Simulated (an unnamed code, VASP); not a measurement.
**Two plane-wave programs on SiC8**

The input INCAR:

```
SYSTEM = SiC8
PREC     = Accurate       ! precision mode
ENCUT    = 520            ! plane-wave cutoff, eV
EDIFF    = 1E-6           ! SCF threshold, eV
ISMEAR   = 0              ! smearing method
SIGMA    = 0.1            ! smearing width, eV
LREAL    = .False.        ! projectors in reciprocal space
LASPH    = .True.         ! aspherical terms in the spheres
NELM     = 150            ! most SCF steps
ALGO     = Normal         ! electronic algorithm
ISIF     = 2              ! what is computed and relaxed
LWAVE    = .False.        ! write WAVECAR
LCHARG   = .True.         ! write CHGCAR
ISPIN    = 2              ! spin polarisation
MAGMOM   = 0 0 0 0 0 0 0 0 2 ! initial moments
LORBIT   = 11             ! projections on sites
LDIPOL   = .True.       
IDIPOL   = 3            
DIPOL    = 0.5 0.5 0.246
GGA      = PE             ! functional
IVDW     = 12             ! dispersion correction
LELF     = .True.         ! ELF
LVHAR    = .True.       
LVACPOTAV= .True.       
NBANDS   = 32             ! bands
```

The input KPOINTS:

```
regular mesh
0
Gamma
  6 6 1
  0 0 0
```

The input POSCAR:

```
SiC8
1.0
    4.9313048819      0.0000000000      0.0000000000
   -2.4656524409      4.2706353015      0.0000000000
    0.0000000000      0.0000000000     17.4000331942
C Si
8 1
Direct
    0.3333333333      0.1666666667      0.2298865266
    0.3333333333      0.6666666667      0.2298865266
    0.8333333333      0.1666666667      0.2298865266
    0.8333333333      0.6666666667      0.2298865266
    0.1666666667      0.3333333333      0.2298846189
    0.1666666667      0.8333333333      0.2298846189
    0.6666666667      0.3333333333      0.2298846189
    0.6666666667      0.8333333333      0.2298846189
    0.3333333333      0.1666666667      0.3735644134
```

Input for the unnamed code:

```yaml
crystal:
  lattice:
    - [4.9313048819, 0.0, 0.0]
    - [-2.4656524409, 4.2706353015, 0.0]
    - [0.0, 0.0, 17.4000331942]
  atoms:
    - { symbol: C, position: [0.3333333333, 0.1666666667, 0.2298865266] }
    - { symbol: C, position: [0.3333333333, 0.6666666667, 0.2298865266] }
    - { symbol: C, position: [0.8333333333, 0.1666666667, 0.2298865266] }
    - { symbol: C, position: [0.8333333333, 0.6666666667, 0.2298865266] }
    - { symbol: C, position: [0.1666666667, 0.3333333333, 0.2298846189] }
    - { symbol: C, position: [0.1666666667, 0.8333333333, 0.2298846189] }
    - { symbol: C, position: [0.6666666667, 0.3333333333, 0.2298846189] }
    - { symbol: C, position: [0.6666666667, 0.8333333333, 0.2298846189] }
    - { symbol: Si, position: [0.3333333333, 0.1666666667, 0.3735644134], spin: 2.0 }
basis:
  ecutwfc: 420
kpoints:
  mp_grid: { grid: [6, 6, 1] }
hamiltonian:
  xc: pbe
  pseudopotentials: { kind: paw, paw: { folder: soft_1 } }
  dispersion: d3bj
scf:
  occupations: { method: gaussian, width: 0.1 }
output:
  forces: true
  eigenvalues: true
  populations: true
magnetization:
  spin_polarized: true
efield:
  axis: 3
  dipole_correction: true
  ramp_width: 0.04
```

Alike in both runs: task single point; functional PBE; dispersion D3(BJ); k mesh 6 × 6 × 1; occupations gaussian, width 0.1 eV; collinear spin.

|  | VASP | unnamed code |
| --- | --- | --- |
| version | VASP 6.6.1 | unnamed code |
| potentials or method | VASP PAW PBE potentials, release 64 (C, Si) | scalar-relativistic, plane waves, PAW |
| plane-wave cutoff (eV) | 520 | 420 |
| valence electrons in the cell | 36 | 36 |

|  | VASP | unnamed code | unnamed code less VASP |
| --- | --- | --- | --- |
| gap on the k mesh at the Fermi level (eV) | none | none | - |
| rms of the force components (eV/Å) | 0.230 | 0.230 | +0.0002 |
| net moment per atom (μB) | 0.21 | 0.21 | 0.000 |
| size of the moment on the site where the two differ most (μB) | 0.48 | 0.58 | +0.092 |
| work function, face that differs most (eV) | 3.57 | 3.56 | -0.002 |

Site moments also hang on the region over which each program counts them. Atom by atom the forces differ by 0.000 eV/Å (rms over components). A gap of «none» marks a metal or a gap that the smearing closes.

Time and hardware:

- unnamed code: 25 s of wall time on 1 thread of an Arm Neoverse V1, started by `dft run input.yaml --threads 1 --pin off --max-ram 3072MiB --backend cpu --events-out ev --progress --plain --runs-dir out`.

Each time is that of a single run on a host shared with other jobs, which can slow it. A run may also have computed things that aren't shown. The unnamed code was a development build. These times show the scale of the cost.
